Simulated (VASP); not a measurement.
# Cu3N (Pm-3m) in VASP: settings compared

Cu3N is run at these levels: PBE, r2SCAN; tasks: single point.

Program: VASP 6.6.1. These are calculated values, not measurements. Logs are shortened: lines on timing, memory, paths and dates and some standing lists are left out, and cuts for length are marked.

## (1) The cell of the first run

Symmetry: Pm-3m, No. 221, cubic system. Conventional cell: a = 3.751 Å, b = 3.751 Å, c = 3.751 Å, α = 90.00°, β = 90.00°, γ = 90.00°. Within 2.5 Å of Cu (site symmetry 4/mmm) lie 2 N at 1.88 Å. Within 2.5 Å of N (site symmetry m-3m) lie 6 Cu at 1.88 Å.

## (2) Single point, PBE (13.19 Å³/atom)

Contents of INCAR:

```
  ALGO = Normal
  EDIFF = 1E-6
  ENCUT = 820
  GGA = PE
  GGA_COMPAT = F
  ISIF = 2
  ISMEAR = -1
  LASPH = T
  LCHARG = F
  LREAL = F
  LWAVE = F
  NBANDS = 39
  NELM = 120
  PREC = Accurate
  SIGMA = 0.02
```

Contents of KPOINTS:

```
k-points
0
Gamma
  6 6 6
```

Contents of POSCAR:

```
Cu3N
1.0
    3.7506810116      0.0000000000      0.0000000000
    0.0000000000      3.7506810116      0.0000000000
    0.0000000000      0.0000000000      3.7506810116
Cu N
3 1
Direct
    0.5000000000      0.0000000000      0.0000000000
    0.0000000000      0.5000000000      0.0000000000
    0.0000000000      0.0000000000      0.5000000000
    0.0000000000      0.0000000000      0.0000000000
```

Potentials or basis: VASP PAW PBE potentials, release 64 (Cu_sv_GW, N).

Command:

```sh
$ cat potpaw_PBE.64/Cu_sv_GW/POTCAR potpaw_PBE.64/N/POTCAR > POTCAR
$ mpirun -np 1 vasp_std > vasp.out
```

OUTCAR:

```text
EDIFF = 1E-6
   ENCUT = 820
   GGA = PE
   ISIF = 2
   ISMEAR = -1
   LASPH = T
   LREAL = F
   NELM = 120
   PREC = Accurate

 ion  position               nearest neighbor table
   1  0.500  0.000  0.000-   4 1.88   4 1.88   2 2.65   3 2.65   2 2.65   2 2.65   3 2.65   3 2.65
                             3 2.65   2 2.65
   2  0.000  0.500  0.000-   4 1.88   4 1.88   1 2.65   3 2.65   1 2.65   3 2.65   3 2.65   3 2.65
                             1 2.65   1 2.65
   3  0.000  0.000  0.500-   4 1.88   4 1.88   1 2.65   1 2.65   2 2.65   2 2.65   2 2.65   2 2.65
                             1 2.65   1 2.65
   4  0.000  0.000  0.000-   1 1.88   2 1.88   3 1.88   3 1.88   2 1.88   1 1.88

  LATTYP: Found a simple cubic cell.
 ALAT       =     3.7506810116

  Lattice vectors:

 A1 = (   3.7506810116,   0.0000000000,   0.0000000000)
 A2 = (   0.0000000000,   3.7506810116,   0.0000000000)
 A3 = (   0.0000000000,   0.0000000000,   3.7506810116)

Analysis of symmetry for initial positions (statically):
=====================================================================
 Subroutine PRICEL returns:
 Original cell was already a primitive cell.

 Routine SETGRP: Setting up the symmetry group for a
 simple cubic supercell.

 Subroutine GETGRP returns: Found 48 space group operations
 (whereof 48 operations were pure point group operations)
 out of a pool of 48 trial point group operations.

The static configuration has the point symmetry O_h .

Analysis of symmetry for dynamics (positions and initial velocities):
=====================================================================
 Subroutine PRICEL returns:
 Original cell was already a primitive cell.

 Routine SETGRP: Setting up the symmetry group for a
 simple cubic supercell.

 Subroutine GETGRP returns: Found 48 space group operations
 (whereof 48 operations were pure point group operations)
 out of a pool of 48 trial point group operations.

The dynamic configuration has the point symmetry O_h .

 Subroutine INISYM returns: Found 48 space group operations
 (whereof 48 operations are pure point group operations),
 and found     1 'primitive' translations

----------------------------------------------------------------------------------------

                                     Primitive cell

  volume of cell :      52.7631

  direct lattice vectors                    reciprocal lattice vectors
     3.750681012  0.000000000  0.000000000     0.266618248  0.000000000  0.000000000
     0.000000000  3.750681012  0.000000000     0.000000000  0.266618248  0.000000000
     0.000000000  0.000000000  3.750681012     0.000000000  0.000000000  0.266618248

  length of vectors
     3.750681012  3.750681012  3.750681012     0.266618248  0.266618248  0.266618248

  position of ions in fractional coordinates (direct lattice)
     0.500000000  0.000000000  0.000000000
     0.000000000  0.500000000  0.000000000
     0.000000000  0.000000000  0.500000000
     0.000000000  0.000000000  0.000000000

  ion indices of the primitive-cell ions
   primitive index   ion index
                 1           1
                 2           2
                 3           3
                 4           4

----------------------------------------------------------------------------------------

 KPOINTS: k-points

Automatic generation of k-mesh.
 Grid dimensions read from file:
 generate k-points for:    6    6    6

 Generating k-lattice:

  Cartesian coordinates                     Fractional coordinates (reciprocal lattice)
     0.044436375  0.000000000  0.000000000     0.166666667  0.000000000  0.000000000
     0.000000000  0.044436375  0.000000000     0.000000000  0.166666667  0.000000000
     0.000000000  0.000000000  0.044436375     0.000000000  0.000000000  0.166666667

  Length of vectors
     0.044436375  0.044436375  0.044436375

  Shift w.r.t. Gamma in fractional coordinates (k-lattice)
     0.000000000  0.000000000  0.000000000

 Subroutine IBZKPT returns following result:
 ===========================================

 Found     20 irreducible k-points:

 Following reciprocal coordinates:
            Coordinates               Weight
  0.000000  0.000000  0.000000      1.000000
  0.166667  0.000000  0.000000      6.000000
  0.333333  0.000000  0.000000      6.000000
  0.500000  0.000000  0.000000      3.000000
  0.166667  0.166667  0.000000     12.000000
  0.333333  0.166667  0.000000     24.000000
[... 12 lines left out ...]
  0.500000  0.500000  0.333333      6.000000
  0.500000  0.500000  0.500000      1.000000
   k-points           NKPTS =     20   k-points in BZ     NKDIM =     20   number of bands    NBANDS=     39
   number of dos      NEDOS =    301   number of ions     NIONS =      4
   total plane-waves  NPLWV =  46656
   dimension x,y,z NGX =    36 NGY =   36 NGZ =   36
   dimension x,y,z NGXF=    72 NGYF=   72 NGZF=   72
   ions per type =               3   1
   NGX,Y,Z   is equivalent  to a cutoff of  15.96, 15.96, 15.96 a.u.
   NGXF,Y,Z  is equivalent  to a cutoff of  31.91, 31.91, 31.91 a.u.
 SYSTEM =  unknown system
   PREC   = accura    normal or accurate (medium, high low for compatibility)
   ISTART =      0    job   : 0-new  1-cont  2-samecut
   ICHARG =      2    charge: 1-file 2-atom 10-const
   ISPIN  =      1    spin polarized calculation?
   LNONCOLLINEAR =      F non collinear calculations
   LSORBIT =      F    spin-orbit coupling
   LASPH  =      T    aspherical Exc in radial PAW
   ENCUT  =  820.0 eV  60.27 Ry    7.76 a.u.   8.76  8.76  8.76*2*pi/ulx,y,z
   NELM   =    120;   NELMIN=  2; NELMDL= -5     # of ELM steps
   EDIFF  = 0.1E-05   stopping-criterion for ELM
   LREAL  =      F    real-space projection
[... 7 lines left out ...]
   TEBEG  =    0.0;   TEEND  =   0.0 temperature during run
   PSTRESS=    0.0 pullay stress
   NELECT =      62.0000    total number of electrons
   NUPDOWN=      -1.0000    fix difference up-down
   EMIN   =  10.00;   EMAX   =-10.00  energy-range for DOS
   EFERMI =   0.00;   METHOD = LEGACY
   ISMEAR =    -1;   SIGMA  =   0.02  broadening in eV -4-tet -1-fermi 0-gaus
   EFERMI_NEDOS =   21; number of points for ismear=-14 and -15
   IALGO  =     38    algorithm
   IMIX   =      4    mixing-type and parameters
     AMIX     =   0.40;   BMIX     =  1.00
     AMIX_MAG =   1.60;   BMIX_MAG =  1.00
  volume/ion in A,a.u.               =      13.19        89.02
  Fermi-wavevector in a.u.,A,eV,Ry     =   1.727542  3.264581 40.605242  2.984401
  Thomas-Fermi vector in A             =   2.802646
   LORBIT       =      0    0 simple, 1 ext, 2 COOP (PROOUT), +10 PAW based schemes
   GGA     = PE    functional components
   LHFCALC =     F    Hartree Fock is set to
   AEXX    =    0.0000 exact exchange contribution
   IVDW    =     0    specifies the selected vdW correction
   LEPSILON=     F    determine dielectric tensor
   LRPA    =     F    only Hartree local field effects (RPA)
 non-spin polarized calculation
  energy-cutoff  :      820.00
  volume of cell :       52.76
 maximum number of plane-waves:      2832
 NGX is ok and might be reduce to    36

 number of electron      61.9999996 magnetization

 Free energy of the ion-electron system (eV)
  ---------------------------------------------------
  ext. energy  EPLUGINS =         0.00000000
  ---------------------------------------------------
  free energy    TOTEN  =       -18.50175631 eV

  energy without entropy =      -18.50096575  energy(sigma->0) =      -18.50136103

 E-fermi :   5.5056     XC(G=0): -11.4809

 val. band max:        5.5004319032   @ k =   0.5000   0.5000   0.5000
 cond. band min:       5.5112195997   @ k =   0.5000   0.5000   0.0000
 fundamental gap:      0.0107876965
 Fermi energy:         5.5056433835

 k-point     1 :       0.0000    0.0000    0.0000
  band No.  band energies     occupation
      1    -107.2906      2.00000
      2    -107.2818      2.00000
      3    -107.2818      2.00000
      4     -64.8776      2.00000
      5     -64.8776      2.00000
      6     -64.8776      2.00000
[... 31 lines left out ...]
     38      18.0095      0.00000
     39      18.1530      0.00000

 k-point     2 :       0.1667    0.0000    0.0000
  band No.  band energies     occupation
      1    -107.2898      2.00000
      2    -107.2825      2.00000
      3    -107.2822      2.00000
      4     -64.8775      2.00000
      5     -64.8775      2.00000
      6     -64.8773      2.00000
[... 31 lines left out ...]
     38      16.7028      0.00000
     39      16.9127      0.00000

 k-point     3 :       0.3333    0.0000    0.0000
  band No.  band energies     occupation
      1    -107.2885      2.00000
      2    -107.2837      2.00000
      3    -107.2821      2.00000
      4     -64.8769      2.00000
      5     -64.8769      2.00000
      6     -64.8763      2.00000
[... 31 lines left out ...]
     38      15.4986      0.00000
     39      15.5950      0.00000

 k-point     4 :       0.5000    0.0000    0.0000
  band No.  band energies     occupation
      1    -107.2877      2.00000
      2    -107.2848      2.00000
      3    -107.2819      2.00000
      4     -64.8767      2.00000
      5     -64.8767      2.00000
      6     -64.8761      2.00000
[... 31 lines left out ...]
     38      14.9011      0.00000
     39      14.9012      0.00000
[... 586 lines left out ...]
     38      13.8995      0.00000
     39      18.5263      0.00000

 k-point    19 :       0.5000    0.5000    0.3333
  band No.  band energies     occupation
      1    -107.2847      2.00000
      2    -107.2847      2.00000
      3    -107.2847      2.00000
      4     -64.9185      2.00000
      5     -64.8567      2.00000
      6     -64.8526      2.00000
[... 31 lines left out ...]
     38      13.7571      0.00000
     39      17.6874      0.00000

 k-point    20 :       0.5000    0.5000    0.5000
  band No.  band energies     occupation
      1    -107.2846      2.00000
      2    -107.2846      2.00000
      3    -107.2846      2.00000
      4     -64.9227      2.00000
      5     -64.8524      2.00000
      6     -64.8524      2.00000
[... 31 lines left out ...]
     38      13.8075      0.00000
     39      16.5418      0.00000

------------------------ aborting loop because EDIFF is reached ----------------------------------------

  FORCE on cell =-STRESS in cart. coord.  units (eV):
  Direction    XX          YY          ZZ          XY          YZ          ZX
  --------------------------------------------------------------------------------------
  -------------------------------------------------------------------------------------
  Total        2.3478009      2.3478009      2.3478009      0.0000000      0.0000000      0.0000000
  in kB       71.2921082     71.2921082     71.2921082      0.0000000      0.0000000      0.0000000
  external PRESSURE =      71.2921082 kB  Pullay stress =       0.0000000 kB

 VOLUME and BASIS-vectors are now :
 -----------------------------------------------------------------------------
  energy-cutoff  :      820.00
  volume of cell :       52.76
      direct lattice vectors                 reciprocal lattice vectors
     3.750681012  0.000000000  0.000000000     0.266618248  0.000000000  0.000000000
     0.000000000  3.750681012  0.000000000     0.000000000  0.266618248  0.000000000
     0.000000000  0.000000000  3.750681012     0.000000000  0.000000000  0.266618248

 POSITION                                       TOTAL-FORCE (eV/Angst)
 -----------------------------------------------------------------------------------
      1.87534      0.00000      0.00000         0.000000      0.000000      0.000000
      0.00000      1.87534      0.00000         0.000000      0.000000      0.000000
      0.00000      0.00000      1.87534         0.000000      0.000000      0.000000
      0.00000      0.00000      0.00000         0.000000      0.000000      0.000000
 -----------------------------------------------------------------------------------
    total drift:                                0.000000      0.000000     -0.000000

  FREE ENERGIE OF THE ION-ELECTRON SYSTEM (eV)
  ---------------------------------------------------
  free  energy   TOTEN  =       -18.5017563135 eV

  energy  without entropy=      -18.5009657516  energy(sigma->0) =      -18.50136103
```

It took 1.8 min on 1 thread of Intel Xeon Platinum 8259CL at 2.50GHz (Skylake/Cascade Lake), shared host; peak memory 0.25 GiB.

What came out:

```
Free energy            : -18.5018 eV
Pressure               : 7.1 GPa
Band gap on the k mesh : 0.01 eV (least direct gap 0.55 eV)
```

Levels at points of the mesh, in eV from the valence-band top:
```
           k point  band 28  band 29  band 30  band 31  band 32  band 33  band 34  band 35
(0.00, 0.00, 0.00)    -1.94    -1.94    -1.94    -1.89     1.15     5.44     5.44     6.63
(0.50, 0.00, 0.00)    -2.32    -1.94    -1.52    -1.52     1.69     3.37     7.03     7.28
(0.50, 0.50, 0.00)    -2.28    -1.14    -1.14    -0.75     0.01     3.71     4.92     4.92
(0.50, 0.50, 0.50)    -1.98     0.00     0.00     0.00     0.60     0.60     0.60     6.13
```

Caveat: the cell stands under pressure; semilocal functionals underestimate gaps, and a narrow one can read as zero.

[end of part 1 of 3]
